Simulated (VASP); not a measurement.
Set up this calculation in VASP 6.6.1, as the native input.

```yaml
Task: single point
Functional: PBE
Potentials_or_basis: VASP PAW PBE potentials, release 64 (Tb_3, Pb_d, F), 4f in core
Cutoff: 600 eV
k_mesh: 6 × 6 × 4
Occupations: gaussian, width 0.1 eV
Spin: no spin polarisation
Dipole_correction: no
Further_INCAR_settings: ALGO = Normal; EDIFF = 1e-06; NBANDS = 28
```

The structure of Tb2PbF lies in POSCAR:

```
Tb2PbF
1.0
    4.5499308700      0.0000000000      0.0000000000
   -2.2749654400      3.9403557200      0.0000000000
    0.0000000000      0.0000000000      5.2561986000
Tb Pb F
2 1 1
Direct
    0.3333333300      0.6666666700      0.0000000000
    0.6666666700      0.3333333300      0.0000000000
    0.0000000000      0.0000000000      0.0000000000
    0.0000000000      0.0000000000      0.5000000000
```

The cell was generated, and may not be a known phase.

One way to write it, as run:

INCAR

```
SYSTEM = Tb2PbF
ALGO = Normal
EDIFF = 1E-6
ENCUT = 600
GGA = PE
GGA_COMPAT = .FALSE.
ISIF = 2
ISMEAR = 0
LASPH = .TRUE.
LCHARG = .FALSE.
LMAXMIX = 6
LREAL = .FALSE.
LWAVE = .FALSE.
NBANDS = 28
NELM = 200
PREC = Accurate
SIGMA = 0.1
```

KPOINTS

```
k-points
0
G
  6 6 4
  0 0 0
```

Potentials or basis: VASP PAW PBE potentials, release 64 (Tb_3, Pb_d, F), 4f in core.

Launch:

```console
$ cat potpaw_PBE.64/Tb_3/POTCAR potpaw_PBE.64/Pb_d/POTCAR potpaw_PBE.64/F/POTCAR > POTCAR
$ mpirun -np 1 vasp_std > vasp.out
```

Results of the run:

```json
{"Pressure": "40.7 GPa", "Band gap on the k mesh": "zero (an odd number of electrons rules out a gap without spin polarisation)"}
```

Caveat: the stress differs along the axes, from -1 to 61 GPa; spin-orbit coupling is left out, which moves the levels of the heavy elements; the 4f electrons are frozen in the core, so they carry no moment and show no levels; the run has no spin polarisation.

It took 48 s on 1 thread of Intel(R) Xeon(R) Platinum 8488C (Sapphire Rapids), with other jobs on the host, peak memory 0.26 GiB.
